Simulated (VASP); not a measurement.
Write the native input for VASP 6.6.1 that does the following.

```yaml
Task: single point
Functional: PBEsol
Potentials_or_basis: VASP PAW PBE potentials, release 64 (Pt)
Cutoff: 500 eV
k_mesh: 15 × 15 × 15
Occupations: gaussian, width 0.1 eV
Spin: no spin polarisation
Dipole_correction: no
Further_INCAR_settings: ALGO = Normal; EDIFF = 1e-06; NBANDS = 11
```

The structure of Pt lies in POSCAR:

```
Pt
1.0
    2.7439667418      0.0000000000      0.0000000000
   -1.3719833709      2.3763449055      0.0000000000
    1.3719833709      0.7921149685      2.2895062357
Pt
1
Direct
    0.0000000000      0.0000000000      0.0000000000
```

One way to write it, as run:

INCAR

```
SYSTEM = Pt
PREC = Accurate
ENCUT = 500
EDIFF = 1E-6
ISMEAR = 0
SIGMA = 0.1
LREAL = .FALSE.
LASPH = .TRUE.
NELM = 120
ALGO = Normal
ISIF = 2
LWAVE = .FALSE.
LCHARG = .FALSE.
GGA = PS
NBANDS = 11
GGA_COMPAT = .FALSE.
```

KPOINTS

```
regular mesh
0
G
  15 15 15
  0 0 0
```

Potentials or basis: VASP PAW PBE potentials, release 64 (Pt).

The run is started by

```console
$ cat potpaw_PBE.64/Pt/POTCAR > POTCAR
$ mpirun -np 1 vasp_std > vasp.out
```

Results of the run:

| Item | Value |
| --- | --- |
| Pressure | 1.9 GPa |
| Band gap on the k mesh | zero (bands 5 and 6 overlap by 2.23 eV) |

Caveat: the PAW data sets were made with another functional, which shifts forces and pressure a little; spin-orbit coupling is left out, which moves the levels of the heavy elements.

It took 26 s on 1 thread of Intel(R) Xeon(R) Processor (Emerald Rapids) (shared host), peak memory 0.17 GiB.
